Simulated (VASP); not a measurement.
The system is Fe2Pt.

```
Fe Pt
1.0
     2.61760    0.00000    0.00000
    -1.30880    2.26691    0.00000
     0.00000    0.00000    6.27685
Fe Pt
2 1
Direct
  0.33333 0.66667 0.64454
  0.66667 0.33333 0.35546
  0.00000 0.00000 0.00000
```

| Quantity | Value |
| --- | --- |
| Program | VASP 6.6.1 |
| Task | relaxation of cell and atoms |
| Functional | PBEsol |
| Potentials or basis | VASP PAW PBE potentials, release 64 (Fe, Pt) |
| Cutoff | 600 eV |
| k mesh | 18 × 18 × 8 |
| Occupations | gaussian, width 0.1 eV |
| Spin | no spin polarisation |

At the start: pressure -11.8 GPa; volume 12.42 Å³/atom.

Question: Where does the relaxation end?

Answer: Over 9 steps the energy falls by 20.8 meV/atom and the volume is 11.87 Å³/atom (-4.4 %); space group P-3m1 (No. 164, to 0.1 Å) before and after.

The path:
| step | energy change (eV) | largest force (eV/Å) | pressure (GPa) | volume (Å³) |
| --- | --- | --- | --- | --- |
| 1 | 0.0000 | 0.1029 | -11.83 | 37.25 |
| 2 | 0.2476 | 0.5005 | 34.43 | 32.52 |
| 3 | -0.0622 | 0.0563 | -0.47 | 35.69 |
| 4 | -0.0622 | 0.0615 | -0.07 | 35.65 |
| 5 | -0.0622 | 0.0651 | 0.19 | 35.62 |
| 6 | -0.0624 | 0.0029 | -0.43 | 35.68 |
| 7 | -0.0624 | 0.0187 | -0.28 | 35.66 |
| 8 | -0.0624 | 0.0098 | 0.25 | 35.60 |
| 9 | -0.0625 | 0.0024 | 0.03 | 35.62 |

Final structure:
```
Fe Pt
1.0
     2.57909    0.00000    0.00000
    -1.28955    2.23356    0.00000
     0.00000    0.00000    6.18412
Fe Pt
2 1
Direct
  0.33333 0.66667 0.64478
  0.66667 0.33333 0.35522
  0.00000 0.00000 0.00000
```

Caveat: the PAW data sets were made with another functional, which shifts forces and pressure a little; the run has no spin polarisation.

Timing: the PBEsol cell relaxation behind this (3 atoms in its input) needed 17 min (wall time) on one MPI rank of Intel Xeon Platinum 8559C (Emerald Rapids). The command was `mpirun -np 1 vasp_std > vasp.out`. The host was shared with other jobs.
